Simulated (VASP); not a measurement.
Input of a VASP 6.6.1 run:

Contents of INCAR:

```
SYSTEM = NaB18N18
PREC     = Accurate       ! precision mode
ENCUT    = 520            ! plane-wave cutoff, eV
EDIFF    = 1E-6           ! SCF threshold, eV
ISMEAR   = -1             ! smearing method
SIGMA    = 0.01           ! smearing width, eV
LREAL    = Auto         
LASPH    = .TRUE.         ! aspherical terms in the spheres
NELM     = 200            ! most SCF steps
ALGO     = Normal         ! electronic algorithm
ISIF     = 2              ! what is computed and relaxed
LWAVE    = .FALSE.        ! write WAVECAR
LCHARG   = .FALSE.        ! write CHGCAR
ISPIN    = 2              ! spin polarisation
MAGMOM   = 0 0 0 0 0.01 0.01 0 0 0.09 0.09 0 0 0.01 0.01 0 0 0 0 0 0 0 0.01 0 0 0.01 0 0.01 0.01 0 0.01 0 0 0.01 0 0 0 0 ! initial moments
LORBIT   = 11             ! projections on sites
NUPDOWN  = 1.0            ! fixed moment
GGA      = PE             ! functional
NBANDS   = 104            ! bands
GGA_COMPAT= .FALSE.
```

KPOINTS

```
Automatic mesh
0
G
  1 1 1
  0 0 0
```

The input POSCAR:

```
NaB18N18
1.0
    7.4650312844      0.0000000000      0.0000000000
   -3.7325156422      6.4649067324      0.0000000000
    0.0000000000      0.0000000000      6.4954828762
B N Na
18 18 1
Direct
    0.1700490710      0.1708373179      0.2287079985
    0.1712841841      0.1703337192      0.7698333197
    0.1701188339      0.5033435508      0.2310466439
    0.1713721102      0.5050591255      0.7679816832
    0.1705509395      0.8372882990      0.2402700606
    0.1711852980      0.8375309763      0.7579314560
    0.5046550936      0.1709243155      0.2305231991
    0.5038246004      0.1703332553      0.7679881065
    0.5038542210      0.5039004229      0.1502239936
    0.5042840690      0.5041029888      0.8483831216
    0.5045972087      0.8379402781      0.2300756009
    0.5037541678      0.8372470033      0.7679969166
    0.8372332279      0.1707450545      0.2406672612
    0.8377580534      0.1708708582      0.7584176029
    0.8369199408      0.5031745435      0.2307565962
    0.8382707761      0.5049152858      0.7681455554
    0.8370553743      0.8379100003      0.2282675273
    0.8383511528      0.8373751451      0.7702982670
    0.0604680893      0.2817112706      0.7626433097
    0.2813782488      0.0599577170      0.2359636484
    0.0605152016      0.6151372642      0.7556732604
    0.2799045411      0.3924443625      0.2129428568
    0.0605238537      0.9481950655      0.7600615214
    0.2813554057      0.7264647984      0.2374390135
    0.3930533350      0.2801639558      0.7856307411
    0.6147815282      0.0601122804      0.2424764867
    0.3928186962      0.6157036638      0.7861003049
    0.6155208848      0.3924940506      0.2125155276
    0.3936742900      0.9481146656      0.7557656523
    0.6153521181      0.7281452006      0.2119200890
    0.7270042848      0.2817500129      0.7612954513
    0.9478375242      0.0600229774      0.2384715203
    0.7285213236      0.6158214840      0.7866220518
    0.9478324835      0.3931592372      0.2433262276
    0.7269813432      0.9481875392      0.7625268270
    0.9478112024      0.7264845605      0.2361798380
    0.5056264146      0.5056204923      0.4994157789
```

Potentials or basis: VASP PAW PBE potentials, release 64 (B, N, Na_pv).

Run with:

```console
$ cat potpaw_PBE.64/B/POTCAR potpaw_PBE.64/N/POTCAR potpaw_PBE.64/Na_pv/POTCAR > POTCAR
$ mpirun -np 1 vasp_gam > vasp.out
```

(1) What does it give for the pressure?

(2) Estimate the largest force.

## Answers

(1) 11.1 GPa.

(2) 1.071 eV/Å.

Caveat: the k points lie up to 0.97 Å⁻¹ apart, too coarse for converged energies, forces and pressures; the total moment is fixed, so each spin has its own Fermi level and the state may be an excited one.

Time and hardware: the PBE single point behind this (37 atoms in its input) took 2.6 min on one MPI rank of Intel Xeon 8481C. The host was shared with other jobs, which can slow a run.
